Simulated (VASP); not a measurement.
Set up this calculation in VASP 6.6.1, as the native input.

```
Task                   : single point
Functional             : PBE
Potentials or basis    : VASP PAW PBE potentials, release 64 (Re, Ru_pv, W_sv)
Cutoff                 : 520 eV
k mesh                 : 6 × 6 × 2
Occupations            : gaussian, width 0.1 eV
Spin                   : no spin polarisation
Dipole correction      : no
Further INCAR settings : ALGO = Normal; EDIFF = 1e-06; NBANDS = 37
```

The structure of Re4RuW lies in POSCAR:

```
Re4RuW
1.0
    3.5378099600      0.0000000000      0.0000000000
   -1.7689049800      3.0638333000      0.0000000000
    0.0000000000      0.0000000000      9.0028218900
Re Ru W
4 1 1
Direct
    0.3333333300      0.6666666700      0.3689359500
    0.3333333300      0.6666666700      0.6310640500
    0.6666666700      0.3333333300      0.6310640500
    0.6666666700      0.3333333300      0.3689359500
    0.0000000000      0.0000000000      0.5000000000
    0.0000000000      0.0000000000      0.0000000000
```

The cell was generated, and may not be a known phase.

The input as run:

INCAR

```
  ALGO = Normal
  EDIFF = 1E-6
  ENCUT = 520
  GGA = PE
  ISIF = 2
  ISMEAR = 0
  LASPH = T
  LCHARG = F
  LREAL = F
  LWAVE = F
  NBANDS = 37
  NELM = 100
  PREC = Accurate
  SIGMA = 0.1
```

KPOINTS

```
k-points
0
Gamma
  6 6 2
```

Potentials or basis: VASP PAW PBE potentials, release 64 (Re, Ru_pv, W_sv).

Run with:

```console
$ cat potpaw_PBE.64/Re/POTCAR potpaw_PBE.64/Ru_pv/POTCAR potpaw_PBE.64/W_sv/POTCAR > POTCAR
$ mpirun -np 1 vasp_std > vasp.out
```

Results of the run:

The pressure is 175.5 GPa, the largest force is 14.275 eV/Å and the band gap on the k mesh is zero (bands 28 and 29 overlap by 0.87 eV).

Caveat: atoms lie so close that the PAW spheres overlap strongly, which falsifies energies and pressures; the stress differs along the axes, from 85 to 221 GPa; spin-orbit coupling is left out, which moves the levels of the heavy elements; forces of over 1 eV/Å act on the atoms, so gaps and moduli don't describe the material at rest.

Run time: 89 s on 1 thread of Intel(R) Xeon(R) Platinum 8259CL CPU @ 2.50GHz (Skylake/Cascade Lake) (shared host), peak memory 0.24 GiB.
